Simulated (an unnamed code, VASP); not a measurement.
## Two plane-wave programs on Mg

```xyz
2
Lattice="3.2093 0.0000 0.0000 -1.6046 2.7793 0.0000 0.0000 0.0000 5.2103" Properties=species:S:1:pos:R:3 pbc="T T T"
Mg    0.0000    1.8529    1.3026
Mg    1.6047    0.9264    3.9077
```

Alike in both runs: task relaxation of cell and atoms; functional PBE; k mesh 8 × 8 × 4; occupations gaussian, width 0.05 eV; no spin polarisation.

```csv
,VASP,unnamed code
version,VASP 6.6.1,unnamed code
potentials or method,"VASP PAW PBE potentials, release 64 (Mg)","scalar-relativistic, plane waves, PAW"
plane-wave cutoff (eV),600,420
valence electrons in the cell,4,20
```

VASP gave:

```
gap on the k mesh at the Fermi level, each at its own relaxed structure (eV)  : none
relaxed volume (Å³/atom)                                                      : 22.83
relaxed length of the cell vector where the two differ most in proportion (Å) : 5.215
```

Task: Estimate the unnamed code's values.

Result: gap on the k mesh at the Fermi level, each at its own relaxed structure (eV): none; relaxed volume (Å³/atom): 22.98; relaxed length of the cell vector where the two differ most in proportion (Å): 5.231.

A gap of «none» marks a metal or a gap that the smearing closes. VASP's potentials hold 4 valence electrons a cell and the unnamed code's 20, so a difference there can come from the potentials and not from the codes.

Run times:

- unnamed code: 6.4 s of wall time on 1 thread of an AMD EPYC (Zen 3), started by `dft run input.yaml --threads 1 --pin off --max-ram 2560MiB --backend cpu --events-out ev --progress --plain --runs-dir out`.

Each run was timed once on a host shared with other jobs, which can slow it. The unnamed code's time covers its whole relaxation, of 3 steps. The unnamed code was a development build.
